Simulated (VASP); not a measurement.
# TaTiSb3 (I4/mcm) in VASP: single point with PBEsol

Aim: the single point of TaTiSb3 with PBEsol.

All numbers are computed with VASP 6.6.1; they aren't measurements. Logs are shortened: lines on timing, memory, paths and dates and some standing lists are left out, and cuts for length are marked.

## Step 1: The cell of the first run

The structure is tetragonal, space group I4/mcm (No. 140). The conventional cell has a = 6.921 Å, b = 6.921 Å, c = 10.425 Å, α = 90.00°, β = 90.00°, γ = 90.00°. Within 3.9 Å of Ta (site symmetry -42m) lie 8 Sb at 2.97 to 3.46 Å. Ti (site symmetry 4/m) has 6 Sb at 2.61 to 2.65 Å within 3.4 Å. Sb (site symmetry m2m) has 2 Ti at 2.65 Å and 1 Sb at 2.85 Å and 2 Ta at 2.97 Å within 3.5 Å. Sb (site symmetry 422) has 2 Ti at 2.61 Å and 4 Ta at 3.46 Å within 3.5 Å.

## Step 2: Single point, PBEsol

Contents of INCAR:

```
SYSTEM = TaTiSb3
PREC = Accurate ; ENCUT = 500
EDIFF = 1E-6 ; ISMEAR = -1
SIGMA = 0.03 ; LREAL = .False.
LASPH = .True. ; NELM = 120
ALGO = Normal ; ISIF = 2
LWAVE = .False. ; LCHARG = .False.
GGA = PS ; NBANDS = 49
GGA_COMPAT = .False.
```

Contents of KPOINTS:

```
regular mesh
0
Gamma
  4 4 4
  0 0 0
```

Contents of POSCAR:

```
TaTiSb3
1.0
   -3.4605503276      3.4605503276      5.2123459047
    3.4605503276     -3.4605503276      5.2123459047
    3.4605503276      3.4605503276     -5.2123459047
Ta Ti Sb
2 2 6
Direct
    0.7500000000      0.2500000000      0.5000000000
    0.2500000000      0.7500000000      0.5000000000
    0.0000000000      0.0000000000      0.0000000000
    0.5000000000      0.5000000000      0.0000000000
    0.8544484519      0.3544484519      0.2088969039
    0.3544484519      0.1455515481      0.5000000000
    0.6455515481      0.8544484519      0.5000000000
    0.1455515481      0.6455515481      0.7911030961
    0.7500000000      0.7500000000      0.0000000000
    0.2500000000      0.2500000000      0.0000000000
```

Potentials or basis: VASP PAW PBE potentials, release 64 (Ta_pv, Ti_sv, Sb).

Started as:

```
cat potpaw_PBE.64/Ta_pv/POTCAR potpaw_PBE.64/Ti_sv/POTCAR potpaw_PBE.64/Sb/POTCAR > POTCAR
mpirun -np 1 vasp_std > vasp.out
```

OUTCAR:

```text
SYSTEM = TaTiSb3
   PREC = Accurate
   ENCUT = 500
   EDIFF = 1E-6
   ISMEAR = -1
   LREAL = .False.
   LASPH = .True.
   NELM = 120
   ISIF = 2
   GGA = PS

 ion  position               nearest neighbor table
   1  0.750  0.250  0.500-   5 2.97   6 2.97   7 2.97   8 2.97   9 3.46  10 3.46   9 3.46  10 3.46

   2  0.250  0.750  0.500-   8 2.97   7 2.97   6 2.97   5 2.97   9 3.46  10 3.46  10 3.46   9 3.46

   3  0.000  0.000  0.000-   9 2.61  10 2.61   6 2.65   7 2.65   8 2.65   5 2.65
   4  0.500  0.500  0.000-   9 2.61  10 2.61   7 2.65   6 2.65   8 2.65   5 2.65
   5  0.854  0.354  0.209-   3 2.65   4 2.65   8 2.85   1 2.97   2 2.97   9 3.72  10 3.72   9 3.72
                            10 3.72   6 3.75   7 3.75   7 3.75   6 3.75
   6  0.354  0.146  0.500-   4 2.65   3 2.65   7 2.85   2 2.97   1 2.97  10 3.72   9 3.72  10 3.72
                             9 3.72   5 3.75   8 3.75   5 3.75   8 3.75
   7  0.646  0.854  0.500-   3 2.65   4 2.65   6 2.85   2 2.97   1 2.97   9 3.72  10 3.72   9 3.72
                            10 3.72   5 3.75   8 3.75   5 3.75   8 3.75
   8  0.146  0.646  0.791-   3 2.65   4 2.65   5 2.85   2 2.97   1 2.97  10 3.72   9 3.72  10 3.72
                             9 3.72   6 3.75   7 3.75   7 3.75   6 3.75
   9  0.750  0.750  0.000-   3 2.61   4 2.61   1 3.46   2 3.46   1 3.46   2 3.46   8 3.72   5 3.72
                             6 3.72   6 3.72   7 3.72   7 3.72   8 3.72   5 3.72
  10  0.250  0.250  0.000-   3 2.61   4 2.61   1 3.46   2 3.46   2 3.46   1 3.46   5 3.72   8 3.72
                             7 3.72   6 3.72   6 3.72   7 3.72   8 3.72   5 3.72

  LATTYP: Found a body centered tetragonal cell.
 ALAT       =     6.9211006552
 C/A-ratio  =     1.5062187835

  Lattice vectors:

 A1 = (  -3.4605503276,   3.4605503276,   5.2123459047)
 A2 = (   3.4605503276,  -3.4605503276,   5.2123459047)
 A3 = (   3.4605503276,   3.4605503276,  -5.2123459047)

Analysis of symmetry for initial positions (statically):
=====================================================================
 Subroutine PRICEL returns:
 Original cell was already a primitive cell.

 Routine SETGRP: Setting up the symmetry group for a
 body centered tetragonal supercell.

 Subroutine GETGRP returns: Found 16 space group operations
 (whereof  8 operations were pure point group operations)
 out of a pool of 16 trial point group operations.

The static configuration has the point symmetry C_4h.
 The point group associated with its full space group is D_4h.

Analysis of symmetry for dynamics (positions and initial velocities):
=====================================================================
 Subroutine PRICEL returns:
 Original cell was already a primitive cell.

 Routine SETGRP: Setting up the symmetry group for a
 body centered tetragonal supercell.

 Subroutine GETGRP returns: Found 16 space group operations
 (whereof  8 operations were pure point group operations)
 out of a pool of 16 trial point group operations.

The dynamic configuration has the point symmetry C_4h.
 The point group associated with its full space group is D_4h.

 Subroutine INISYM returns: Found 16 space group operations
 (whereof  8 operations are pure point group operations),
 and found     1 'primitive' translations

----------------------------------------------------------------------------------------

                                     Primitive cell

  volume of cell :     249.6799

  direct lattice vectors                    reciprocal lattice vectors
    -3.460550328  3.460550328  5.212345905     0.000000000  0.144485689  0.095926097
     3.460550328 -3.460550328  5.212345905     0.144485689  0.000000000  0.095926097
     3.460550328  3.460550328 -5.212345905     0.144485689  0.144485689  0.000000000

  length of vectors
     7.149780904  7.149780904  7.149780904     0.173429901  0.173429901  0.204333622

  position of ions in fractional coordinates (direct lattice)
     0.750000000  0.250000000  0.500000000
     0.250000000  0.750000000  0.500000000
     0.000000000  0.000000000  0.000000000
     0.500000000  0.500000000  0.000000000
     0.854448452  0.354448452  0.208896904
     0.354448452  0.145551548  0.500000000
     0.645551548  0.854448452  0.500000000
     0.145551548  0.645551548  0.791103096
     0.750000000  0.750000000  0.000000000
     0.250000000  0.250000000  0.000000000

  ion indices of the primitive-cell ions
   primitive index   ion index
                 1           1
                 2           2
                 3           3
                 4           4
                 5           5
                 6           6
                 7           7
                 8           8
                 9           9
                10          10

----------------------------------------------------------------------------------------

 KPOINTS: regular mesh

Automatic generation of k-mesh.
 Grid dimensions read from file:
 generate k-points for:    4    4    4

 Generating k-lattice:

  Cartesian coordinates                     Fractional coordinates (reciprocal lattice)
     0.000000000  0.036121422  0.023981524     0.250000000 -0.000000000  0.000000000
     0.036121422  0.000000000  0.023981524    -0.000000000  0.250000000  0.000000000
     0.036121422  0.036121422  0.000000000     0.000000000  0.000000000  0.250000000

  Length of vectors
     0.043357475  0.043357475  0.051083405

  Shift w.r.t. Gamma in fractional coordinates (k-lattice)
     0.000000000  0.000000000  0.000000000

 Subroutine IBZKPT returns following result:
 ===========================================

 Found     13 irreducible k-points:

 Following reciprocal coordinates:
            Coordinates               Weight
  0.000000  0.000000  0.000000      1.000000
  0.250000  0.000000  0.000000      8.000000
  0.500000  0.000000  0.000000      4.000000
  0.250000  0.250000  0.000000      8.000000
  0.500000  0.250000  0.000000     16.000000
 -0.250000  0.250000  0.000000      4.000000
  0.500000  0.500000  0.000000      2.000000
  0.250000  0.250000  0.250000      2.000000
 -0.250000  0.250000  0.250000      4.000000
  0.500000  0.500000  0.250000      4.000000
 -0.250000  0.500000  0.250000      8.000000
 -0.250000 -0.250000  0.250000      2.000000
  0.500000  0.500000  0.500000      1.000000
   k-points           NKPTS =     13   k-points in BZ     NKDIM =     13   number of bands    NBANDS=     49
   number of dos      NEDOS =    301   number of ions     NIONS =     10
   total plane-waves  NPLWV = 157464
   dimension x,y,z NGX =    54 NGY =   54 NGZ =   54
   dimension x,y,z NGXF=   108 NGYF=  108 NGZF=  108
   ions per type =               2   2   6
   NGX,Y,Z   is equivalent  to a cutoff of  12.56, 12.56, 12.56 a.u.
   NGXF,Y,Z  is equivalent  to a cutoff of  25.11, 25.11, 25.11 a.u.
 SYSTEM =  TaTiSb3
   PREC   = accura    normal or accurate (medium, high low for compatibility)
   ISTART =      0    job   : 0-new  1-cont  2-samecut
   ICHARG =      2    charge: 1-file 2-atom 10-const
   ISPIN  =      1    spin polarized calculation?
   LNONCOLLINEAR =      F non collinear calculations
   LSORBIT =      F    spin-orbit coupling
   LASPH  =      T    aspherical Exc in radial PAW
   ENCUT  =  500.0 eV  36.75 Ry    6.06 a.u.  13.04 13.04 13.04*2*pi/ulx,y,z
   NELM   =    120;   NELMIN=  2; NELMDL= -5     # of ELM steps
   EDIFF  = 0.1E-05   stopping-criterion for ELM
   LREAL  =      F    real-space projection
   EDIFFG = 0.1E-04   stopping-criterion for IOM
   NSW    =      0    number of steps for IOM
   IBRION =     -1    ionic relax: 0-MD 1-quasi-New 2-CG
   NFREE  =      0    steps in history (QN), initial steepest desc. (CG)
   ISIF   =      2    stress and relaxation
   ISYM   =      2    0-nonsym 1-usesym 2-fastsym
   POTIM  = 0.5000    time-step for ionic-motion
   TEBEG  =    0.0;   TEEND  =   0.0 temperature during run
   PSTRESS=    0.0 pullay stress
   NELECT =      76.0000    total number of electrons
   NUPDOWN=      -1.0000    fix difference up-down
   EMIN   =  10.00;   EMAX   =-10.00  energy-range for DOS
   EFERMI =   0.00;   METHOD = LEGACY
   ISMEAR =    -1;   SIGMA  =   0.03  broadening in eV -4-tet -1-fermi 0-gaus
   EFERMI_NEDOS =   21; number of points for ismear=-14 and -15
   IALGO  =     38    algorithm
   IMIX   =      4    mixing-type and parameters
     AMIX     =   0.40;   BMIX     =  1.00
     AMIX_MAG =   1.60;   BMIX_MAG =  1.00
  volume/ion in A,a.u.               =      24.97       168.49
  Fermi-wavevector in a.u.,A,eV,Ry     =   1.101247  2.081056 16.500405  1.212746
  Thomas-Fermi vector in A             =   2.237671
   LORBIT       =      0    0 simple, 1 ext, 2 COOP (PROOUT), +10 PAW based schemes
   GGA     = PS    functional components
   LHFCALC =     F    Hartree Fock is set to
   AEXX    =    0.0000 exact exchange contribution
   IVDW    =     0    specifies the selected vdW correction
   LEPSILON=     F    determine dielectric tensor
   LRPA    =     F    only Hartree local field effects (RPA)
 non-spin polarized calculation
  energy-cutoff  :      500.00
  volume of cell :      249.68
 maximum number of plane-waves:      6363
 NGX is ok and might be reduce to    54

 number of electron      76.0000001 magnetization

 Free energy of the ion-electron system (eV)
  ---------------------------------------------------
  ext. energy  EPLUGINS =         0.00000000
  ---------------------------------------------------
  free energy    TOTEN  =       -63.37793257 eV

  energy without entropy =      -63.34086634  energy(sigma->0) =      -63.35939946

 E-fermi :   7.0660     XC(G=0): -10.4649

 val. band max:        7.0602457994   @ k =  -0.2500  -0.2500   0.2500
 cond. band min:       7.0811870394   @ k =  -0.2500   0.2500   0.0000
 fundamental gap:      0.0209412400
 Fermi energy:         7.0660331537

 k-point     1 :       0.0000    0.0000    0.0000
  band No.  band energies     occupation
      1     -49.6921      2.00000
      2     -49.6915      2.00000
      3     -28.4969      2.00000
      4     -28.4969      2.00000
      5     -28.4958      2.00000
      6     -28.4958      2.00000
[... 41 lines left out ...]
     48       8.0626      0.00000
     49       8.4992      0.00000

 k-point     2 :       0.2500    0.0000    0.0000
  band No.  band energies     occupation
      1     -49.6920      2.00000
      2     -49.6916      2.00000
      3     -28.4967      2.00000
      4     -28.4967      2.00000
      5     -28.4960      2.00000
      6     -28.4959      2.00000
[... 41 lines left out ...]
     48       8.4888      0.00000
     49       8.6469      0.00000

 k-point     3 :       0.5000    0.0000    0.0000
  band No.  band energies     occupation
      1     -49.6918      2.00000
      2     -49.6918      2.00000
      3     -28.4964      2.00000
      4     -28.4964      2.00000
      5     -28.4963      2.00000
      6     -28.4963      2.00000
[... 41 lines left out ...]
     48       8.3592      0.00000
     49       9.1485      0.00000

 k-point     4 :       0.2500    0.2500    0.0000
  band No.  band energies     occupation
      1     -49.6918      2.00000
      2     -49.6918      2.00000
      3     -28.4970      2.00000
      4     -28.4964      2.00000
      5     -28.4962      2.00000
      6     -28.4957      2.00000
[... 405 lines left out ...]
     48       8.3620      0.00000
     49       8.8522      0.00000

 k-point    12 :      -0.2500   -0.2500    0.2500
  band No.  band energies     occupation
      1     -49.6918      2.00000
      2     -49.6918      2.00000
      3     -28.4969      2.00000
      4     -28.4969      2.00000
      5     -28.4958      2.00000
      6     -28.4958      2.00000
[... 41 lines left out ...]
     48       8.0932      0.00000
     49       8.4961      0.00000

 k-point    13 :       0.5000    0.5000    0.5000
  band No.  band energies     occupation
      1     -49.6921      2.00000
      2     -49.6916      2.00000
      3     -28.4969      2.00000
      4     -28.4969      2.00000
      5     -28.4958      2.00000
      6     -28.4958      2.00000
[... 41 lines left out ...]
     48       8.1596      0.00000
     49       8.9335      0.00000

------------------------ aborting loop because EDIFF is reached ----------------------------------------

  FORCE on cell =-STRESS in cart. coord.  units (eV):
  Direction    XX          YY          ZZ          XY          YZ          ZX
  --------------------------------------------------------------------------------------
  -------------------------------------------------------------------------------------
  Total        0.1029918      0.1029918      0.0307202      0.0000000     -0.0000000     -0.0000000
  in kB        0.6608908      0.6608908      0.1971295      0.0000000     -0.0000000     -0.0000000
  external PRESSURE =       0.5063037 kB  Pullay stress =       0.0000000 kB

 VOLUME and BASIS-vectors are now :
 -----------------------------------------------------------------------------
  energy-cutoff  :      500.00
  volume of cell :      249.68
      direct lattice vectors                 reciprocal lattice vectors
    -3.460550328  3.460550328  5.212345905     0.000000000  0.144485689  0.095926097
     3.460550328 -3.460550328  5.212345905     0.144485689  0.000000000  0.095926097
     3.460550328  3.460550328 -5.212345905     0.144485689  0.144485689  0.000000000

 POSITION                                       TOTAL-FORCE (eV/Angst)
 -----------------------------------------------------------------------------------
      0.00000      3.46055      2.60617         0.000000     -0.000000      0.000000
      3.46055      0.00000      2.60617        -0.000000     -0.000000      0.000000
      0.00000      0.00000      0.00000        -0.000000     -0.000000      0.000000
      0.00000      0.00000      5.21235        -0.000000     -0.000000      0.000000
     -1.00738      2.45317      5.21235        -0.043651     -0.043651     -0.000000
      1.00738      2.45317      0.00000         0.043651     -0.043651     -0.000000
      2.45317      1.00738      5.21235        -0.043651      0.043651     -0.000000
      4.46793      1.00738      0.00000         0.043651      0.043651      0.000000
      0.00000      0.00000      7.81852         0.000000     -0.000000      0.000000
      0.00000      0.00000      2.60617         0.000000     -0.000000      0.000000
 -----------------------------------------------------------------------------------
    total drift:                                0.000000      0.000000      0.000000

  FREE ENERGIE OF THE ION-ELECTRON SYSTEM (eV)
  ---------------------------------------------------
  free  energy   TOTEN  =       -63.3779325742 eV

  energy  without entropy=      -63.3408663439  energy(sigma->0) =      -63.35939946
```

It took 6.3 min on 1 thread of Intel Xeon (Emerald Rapids), shared host; peak memory 0.47 GiB.

What came out:

- Free energy: -63.3779 eV
- Pressure: 0.1 GPa
- Largest force: 0.062 eV/Å
- Band gap on the k mesh: zero (bands 38 and 39 overlap by 0.19 eV)

Forces in eV/Å, atoms in the order of the input:
```
Ta   0.000  0.000  0.000
Ta   0.000  0.000  0.000
Ti   0.000  0.000  0.000
Ti   0.000  0.000  0.000
Sb  -0.044 -0.044  0.000
Sb   0.044 -0.044  0.000
Sb  -0.044  0.044  0.000
Sb   0.044  0.044  0.000
Sb   0.000  0.000  0.000
Sb   0.000  0.000  0.000
```

Levels at points of the mesh, in eV from the Fermi level:
```tsv
k point	band 36	band 37	band 38	band 39	band 40	band 41
(0.00, 0.00, 0.00)	-0.11	0.02	0.10	0.10	0.15	0.52
(0.50, 0.00, 0.00)	-0.63	-0.14	-0.14	0.07	0.07	0.25
(0.50, 0.50, 0.00)	-0.56	-0.04	0.13	0.15	0.28	0.35
(0.50, 0.50, 0.50)	-1.18	-0.57	-0.14	-0.06	0.02	0.44
```

Caveat: the PAW data sets were made with another functional, which shifts forces and pressure a little; spin-orbit coupling is left out, which moves the levels of the heavy elements.

The gap in the log of VASP goes by the Fermi energy; the results here count the filled bands.